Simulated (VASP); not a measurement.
# SnSe2 (P-3m1) in VASP: notebook

Runs on SnSe2. Level: PBE. Tasks: relaxation of the atoms.

Program: VASP 6.6.1. These are calculated values, not measurements. Logs are shortened: lines on timing, memory, paths and dates and some standing lists are left out, and cuts for length are marked.

## 1. The cell of the first run

Symmetry: P-3m1, No. 164, trigonal system. The conventional cell has a = 3.811 Å, b = 3.811 Å, c = 6.259 Å, α = 90.00°, β = 90.00°, γ = 120.00°. Sn (site symmetry -3m) has 6 Se at 2.74 Å within 3.6 Å. Within 4.0 Å of Se (site symmetry 3m) lie 3 Sn at 2.74 Å and 12 Se at 3.71 to 3.95 Å.

## 2. Relaxation of the atoms, PBE (z stretched by +2 %)

INCAR

```
SYSTEM = SnSe2
PREC = Accurate
ENCUT = 520
EDIFF = 1E-6
ISMEAR = -1
SIGMA = 0.02
LREAL = .False.
LASPH = .True.
NELM = 80
ALGO = Normal
ISIF = 2
LWAVE = .False.
LCHARG = .False.
GGA = PE
IBRION = 2
NSW = 80
EDIFFG = -0.02
KPAR = 4
```

KPOINTS

```
Automatic mesh
0
Gamma
  13 13 7
  0 0 0
```

POSCAR

```
SnSe2
1.0
    3.8110000000      0.0000000000      0.0000000000
   -1.9055000000      3.3004228138      0.0000000000
    0.0000000000      0.0000000000      6.2587200000
Sn Se
1 2
Direct
    0.0000000000      0.0000000000      0.0000000000
    0.3333333333      0.6666666667      0.2617028904
    0.6666666667      0.3333333333      0.7382971096
```

Potentials or basis: VASP PAW PBE potentials, release 64 (Sn_d, Se).

On the command line:

```sh
> cat potpaw_PBE.64/Sn_d/POTCAR potpaw_PBE.64/Se/POTCAR > POTCAR
> mpirun -np 4 vasp_std > vasp.out
```

OUTCAR:

```text
SYSTEM = SnSe2
   PREC = Accurate
   ENCUT = 520
   EDIFF = 1E-6
   ISMEAR = -1
   LREAL = .False.
   LASPH = .True.
   NELM = 80
   ISIF = 2
   GGA = PE
   IBRION = 2
   NSW = 80
   EDIFFG = -0.02

 ion  position               nearest neighbor table
   1  0.000  0.000  0.000-   2 2.74   3 2.74   2 2.74   3 2.74   3 2.74   2 2.74
   2  0.333  0.667  0.262-   1 2.74   1 2.74   1 2.74
   3  0.667  0.333  0.738-   1 2.74   1 2.74   1 2.74

  LATTYP: Found a hexagonal cell.
 ALAT       =     3.8110000000
 C/A-ratio  =     1.6422776174

  Lattice vectors:

 A1 = (   3.8110000000,   0.0000000000,   0.0000000000)
 A2 = (  -1.9055000000,   3.3004228138,   0.0000000000)
 A3 = (   0.0000000000,   0.0000000000,   6.2587200000)

Analysis of symmetry for initial positions (statically):
=====================================================================
 Subroutine PRICEL returns:
 Original cell was already a primitive cell.

 Routine SETGRP: Setting up the symmetry group for a
 hexagonal supercell.

 Subroutine GETGRP returns: Found 12 space group operations
 (whereof 12 operations were pure point group operations)
 out of a pool of 24 trial point group operations.

The static configuration has the point symmetry D_3d.

Analysis of symmetry for dynamics (positions and initial velocities):
=====================================================================
 Subroutine PRICEL returns:
 Original cell was already a primitive cell.

 Routine SETGRP: Setting up the symmetry group for a
 hexagonal supercell.

 Subroutine GETGRP returns: Found 12 space group operations
 (whereof 12 operations were pure point group operations)
 out of a pool of 24 trial point group operations.

The dynamic configuration has the point symmetry D_3d.

 Subroutine INISYM returns: Found 12 space group operations
 (whereof 12 operations are pure point group operations),
 and found     1 'primitive' translations

----------------------------------------------------------------------------------------

                                     Primitive cell

  volume of cell :      78.7216

  direct lattice vectors                    reciprocal lattice vectors
     3.811000000  0.000000000  0.000000000     0.262398321  0.151495741  0.000000000
    -1.905500000  3.300422814  0.000000000     0.000000000  0.302991482  0.000000000
     0.000000000  0.000000000  6.258720000     0.000000000  0.000000000  0.159777079

  length of vectors
     3.811000000  3.811000000  6.258720000     0.302991482  0.302991482  0.159777079

  position of ions in fractional coordinates (direct lattice)
     0.000000000  0.000000000  0.000000000
     0.333333333  0.666666667  0.261702890
     0.666666667  0.333333333  0.738297110

  ion indices of the primitive-cell ions
   primitive index   ion index
                 1           1
                 2           2
                 3           3

----------------------------------------------------------------------------------------

 KPOINTS: Automatic mesh

Automatic generation of k-mesh.
 Grid dimensions read from file:
 generate k-points for:   13   13    7

 Generating k-lattice:

  Cartesian coordinates                     Fractional coordinates (reciprocal lattice)
     0.020184486  0.011653519  0.000000000     0.076923077 -0.000000000  0.000000000
     0.000000000  0.023307037  0.000000000     0.000000000  0.076923077  0.000000000
     0.000000000  0.000000000  0.022825297     0.000000000  0.000000000  0.142857143

  Length of vectors
     0.023307037  0.023307037  0.022825297

  Shift w.r.t. Gamma in fractional coordinates (k-lattice)
     0.000000000  0.000000000  0.000000000

 Subroutine IBZKPT returns following result:
 ===========================================

 Found    126 irreducible k-points:

 Following reciprocal coordinates:
            Coordinates               Weight
  0.000000  0.000000  0.000000      1.000000
  0.076923  0.000000  0.000000      6.000000
  0.153846 -0.000000  0.000000      6.000000
  0.230769 -0.000000  0.000000      6.000000
  0.307692 -0.000000  0.000000      6.000000
  0.384615 -0.000000  0.000000      6.000000
[... 16 lines left out ...]
  0.076923  0.000000  0.142857      6.000000
  0.000000  0.076923  0.142857      6.000000
 [... further k-points ...]
   k-points           NKPTS =    126   k-points in BZ     NKDIM =    126   number of bands    NBANDS=     17
   number of dos      NEDOS =    301   number of ions     NIONS =      3
   total plane-waves  NPLWV =  37632
   dimension x,y,z NGX =    28 NGY =   28 NGZ =   48
   dimension x,y,z NGXF=    56 NGYF=   56 NGZF=   96
   ions per type =               1   2
   NGX,Y,Z   is equivalent  to a cutoff of  12.21, 12.21, 12.75 a.u.
   NGXF,Y,Z  is equivalent  to a cutoff of  24.43, 24.43, 25.50 a.u.
 SYSTEM =  SnSe2
   PREC   = accura    normal or accurate (medium, high low for compatibility)
   ISTART =      0    job   : 0-new  1-cont  2-samecut
   ICHARG =      2    charge: 1-file 2-atom 10-const
   ISPIN  =      1    spin polarized calculation?
   LNONCOLLINEAR =      F non collinear calculations
   LSORBIT =      F    spin-orbit coupling
   LASPH  =      T    aspherical Exc in radial PAW
   ENCUT  =  520.0 eV  38.22 Ry    6.18 a.u.   7.09  7.09 11.64*2*pi/ulx,y,z
   NELM   =     80;   NELMIN=  2; NELMDL= -5     # of ELM steps
   EDIFF  = 0.1E-05   stopping-criterion for ELM
   LREAL  =      F    real-space projection
   EDIFFG = -.2E-01   stopping-criterion for IOM
   NSW    =     80    number of steps for IOM
   IBRION =      2    ionic relax: 0-MD 1-quasi-New 2-CG
   NFREE  =      1    steps in history (QN), initial steepest desc. (CG)
   ISIF   =      2    stress and relaxation
   ISYM   =      2    0-nonsym 1-usesym 2-fastsym
   POTIM  = 0.5000    time-step for ionic-motion
   TEBEG  =    0.0;   TEEND  =   0.0 temperature during run
   PSTRESS=    0.0 pullay stress
   NELECT =      26.0000    total number of electrons
   NUPDOWN=      -1.0000    fix difference up-down
   EMIN   =  10.00;   EMAX   =-10.00  energy-range for DOS
   EFERMI =   0.00;   METHOD = LEGACY
   ISMEAR =    -1;   SIGMA  =   0.02  broadening in eV -4-tet -1-fermi 0-gaus
   EFERMI_NEDOS =   21; number of points for ismear=-14 and -15
   IALGO  =     38    algorithm
   IMIX   =      4    mixing-type and parameters
     AMIX     =   0.40;   BMIX     =  1.00
     AMIX_MAG =   1.60;   BMIX_MAG =  1.00
  volume/ion in A,a.u.               =      26.24       177.08
  Fermi-wavevector in a.u.,A,eV,Ry     =   1.131622  2.138455 17.423181  1.280568
  Thomas-Fermi vector in A             =   2.268321
   LORBIT       =      0    0 simple, 1 ext, 2 COOP (PROOUT), +10 PAW based schemes
   GGA     = PE    functional components
   LHFCALC =     F    Hartree Fock is set to
   AEXX    =    0.0000 exact exchange contribution
   IVDW    =     0    specifies the selected vdW correction
   LEPSILON=     F    determine dielectric tensor
   LRPA    =     F    only Hartree local field effects (RPA)
 conjugate gradient relaxation of ions
 non-spin polarized calculation
  energy-cutoff  :      520.00
  volume of cell :       78.72
 maximum number of plane-waves:      2138
   NGX = 15   NGY = 15   NGZ = 23

--------------------------------------- Ionic step        1  -------------------------------------------

 number of electron      25.9999997 magnetization

 Free energy of the ion-electron system (eV)
  ---------------------------------------------------
  ext. energy  EPLUGINS =         0.00000000
  ---------------------------------------------------
  free energy    TOTEN  =       -11.81830510 eV

  energy without entropy =      -11.81830497  energy(sigma->0) =      -11.81830503

------------------------ aborting loop because EDIFF is reached ----------------------------------------

  FORCE on cell =-STRESS in cart. coord.  units (eV):
  Direction    XX          YY          ZZ          XY          YZ          ZX
  --------------------------------------------------------------------------------------
  -------------------------------------------------------------------------------------
  Total        1.0306862      1.0306862     -0.1176726      0.0000000      0.0000000     -0.0000000
  in kB       20.9769808     20.9769808     -2.3949239      0.0000000      0.0000000     -0.0000000
  external PRESSURE =      13.1863459 kB  Pullay stress =       0.0000000 kB
[... 59 lines left out ...]
  energy  without entropy=      -11.8239330307  energy(sigma->0) =      -11.82393305

--------------------------------------- Ionic step        3  -------------------------------------------

 number of electron      25.9999996 magnetization

 Free energy of the ion-electron system (eV)
  ---------------------------------------------------
  ext. energy  EPLUGINS =         0.00000000
  ---------------------------------------------------
  free energy    TOTEN  =       -11.82637880 eV

  energy without entropy =      -11.82637879  energy(sigma->0) =      -11.82637880

 E-fermi :   4.2906     XC(G=0):  -9.4062

 val. band max:        4.0113950780   @ k =   0.1538  -0.0000   0.1429
 cond. band min:       4.5691473752   @ k =   0.0000   0.4615   0.4286
 fundamental gap:      0.5577522973
 Fermi energy:         4.2906172274

 k-point     1 :       0.0000    0.0000    0.0000
  band No.  band energies     occupation
      1     -17.2497      2.00000
      2     -17.2497      2.00000
      3     -17.2102      2.00000
      4     -17.1998      2.00000
      5     -17.1998      2.00000
      6      -9.7546      2.00000
[... 9 lines left out ...]
     16       8.6740      0.00000
     17       8.6740      0.00000
[... 443 lines left out ...]
      1     -17.2518      2.00000
      2     -17.2473      2.00000
      3     -17.2086      2.00000
      4     -17.2016      2.00000
      5     -17.1998      2.00000
      6      -9.6664      2.00000
[... 9 lines left out ...]
     16       8.4067      0.00000
     17       8.8164      0.00000

 [... further k-points ...]

------------------------ aborting loop because EDIFF is reached ----------------------------------------

  FORCE on cell =-STRESS in cart. coord.  units (eV):
  Direction    XX          YY          ZZ          XY          YZ          ZX
  --------------------------------------------------------------------------------------
  -------------------------------------------------------------------------------------
  Total        1.3054108      1.3054108      0.6721954     -0.0000000      0.0000000      0.0000000
  in kB       26.5682974     26.5682974     13.6808184     -0.0000000      0.0000000      0.0000000
  external PRESSURE =      22.2724711 kB  Pullay stress =       0.0000000 kB
[... 18 lines left out ...]
  FREE ENERGIE OF THE ION-ELECTRON SYSTEM (eV)
  ---------------------------------------------------
  free  energy   TOTEN  =       -11.8263788013 eV

  energy  without entropy=      -11.8263787920  energy(sigma->0) =      -11.82637880

 reached required accuracy - stopping structural energy minimisation
```

It took 89 s on 4 MPI ranks of Oxide Virtual Turin-like, shared host; peak memory 0.3 GiB.

Results:

| Quantity | Value |
| --- | --- |
| Free energy | -11.8264 eV |
| Energy gained by relaxing | 2.7 meV/atom |
| Ionic steps | 3 |
| Pressure after relaxing | 2.2 GPa |
| Largest force after relaxing | 0.009 eV/Å |
| Band gap on the k mesh | 0.56 eV (least direct gap 1.10 eV) |

Forces on the atoms (eV/Å):
```
Sn   0.000  0.000  0.000
Se   0.000  0.000 -0.009
Se   0.000  0.000  0.009
```

Step by step:
| step | energy change (eV) | largest force (eV/Å) | pressure (GPa) |
| --- | --- | --- | --- |
| 1 | 0.0000 | 0.2734 | 1.32 |
| 2 | -0.0056 | 0.1515 | 1.73 |
| 3 | -0.0081 | 0.0091 | 2.23 |

Final structure:
```cif
data_structure
_symmetry_space_group_name_H-M 'P 1'
_symmetry_Int_Tables_number 1
_cell_length_a 3.8110
_cell_length_b 3.8110
_cell_length_c 6.2587
_cell_angle_alpha 90.000
_cell_angle_beta 90.000
_cell_angle_gamma 120.000
_cell_volume 78.72
loop_
_atom_site_label
_atom_site_type_symbol
_atom_site_fract_x
_atom_site_fract_y
_atom_site_fract_z
_atom_site_occupancy
Sn1 Sn 0.00000 0.00000 0.00000 1
Se1 Se 0.33333 0.66667 0.25720 1
Se2 Se 0.66667 0.33333 0.74280 1
```

Levels at points of the mesh, in eV from the valence-band top:
```csv
k point,band 9,band 10,band 11,band 12,band 13,band 14,band 15,band 16,band 17
"(0.00, 0.00, 0.00)",-0.51,-0.51,-0.27,-0.27,-0.25,0.96,3.15,4.66,4.66
```

Caveat: the cell differs from its parent crystal (z stretched by +2 %); semilocal functionals underestimate gaps, and a narrow one can read as zero; spin-orbit coupling is left out, which moves the levels of the heavy elements; this functional lacks dispersion, which binds layers or chains, so the pressure and a relaxed spacing across them are unreliable. A k mesh can miss the band edges.

## 3. Relaxation of the atoms, PBE (z stretched by +1 %)

INCAR

```
PREC     = Accurate       # precision mode
ENCUT    = 520            # plane-wave cutoff, eV
EDIFF    = 1E-6           # SCF threshold, eV
ISMEAR   = -1             # smearing method
SIGMA    = 0.02           # smearing width, eV
LREAL    = F              # projectors in reciprocal space
LASPH    = T              # aspherical terms in the spheres
NELM     = 80             # most SCF steps
ALGO     = Normal         # electronic algorithm
ISIF     = 2              # what is computed and relaxed
LWAVE    = F              # write WAVECAR
LCHARG   = F              # write CHGCAR
GGA      = PE             # functional
IBRION   = 2              # ionic algorithm
NSW      = 80             # ionic steps
EDIFFG   = -0.02          # ionic threshold
KPAR     = 4
```

KPOINTS

```
Automatic mesh
0
Gamma
  13 13 7
```

Changes to POSCAR since step 2:

```diff
@@ -4,3 +4,3 @@
    -1.9055000000      3.3004228138      0.0000000000
-    0.0000000000      0.0000000000      6.2587200000
+    0.0000000000      0.0000000000      6.1973600000
 Sn Se
```

Potentials or basis: VASP PAW PBE potentials, release 64 (Sn_d, Se).

On the command line:

```sh
> cat potpaw_PBE.64/Sn_d/POTCAR potpaw_PBE.64/Se/POTCAR > POTCAR
> mpirun -np 4 vasp_std > vasp.out
```

Wall time 1.9 min (4 MPI ranks of Oxide Virtual Turin-like, shared host); peak memory 0.29 GiB.

Results (log left out):

```
Free energy                  : -11.8187 eV
Energy gained by relaxing    : 0.7 meV/atom
Ionic steps                  : 3
Pressure after relaxing      : 2.5 GPa
Largest force after relaxing : 0.006 eV/Å
Band gap on the k mesh       : 0.56 eV (least direct gap 1.11 eV)
```

Forces in eV/Å, atoms in the order of the input:
```
Sn   0.000  0.000  0.000
Se   0.000  0.000 -0.006
Se   0.000  0.000  0.006
```

Stress tensor (GPa, compression positive):
```
2.86 0.00 0.00
0.00 2.86 0.00
0.00 0.00 1.69
```

The path:
```
step  energy change (eV)  largest force (eV/Å)  pressure (GPa)
   1              0.0000                0.1378            1.99
   2             -0.0014                0.0745            2.22
   3             -0.0020                0.0056            2.47
```

Final structure:
```
Sn Se
1.0
     3.81100    0.00000    0.00000
    -1.90550    3.30042    0.00000
     0.00000    0.00000    6.19736
Sn Se
1 2
Direct
  0.00000 0.00000 0.00000
  0.33333 0.66667 0.25947
  0.66667 0.33333 0.74053
```

Levels at points of the mesh, in eV from the valence-band top:
| k point | band 10 | band 11 | band 12 | band 13 | band 14 | band 15 | band 16 | band 17 |
| --- | --- | --- | --- | --- | --- | --- | --- | --- |
| (0.00, 0.00, 0.00) | -0.52 | -0.29 | -0.29 | -0.20 | 0.95 | 3.14 | 4.67 | 4.67 |

Caveat: the cell differs from its parent crystal (z stretched by +1 %); semilocal functionals underestimate gaps, and a narrow one can read as zero; spin-orbit coupling is left out, which moves the levels of the heavy elements; this functional lacks dispersion, which binds layers or chains, so the pressure and a relaxed spacing across them are unreliable. A k mesh can miss the band edges.
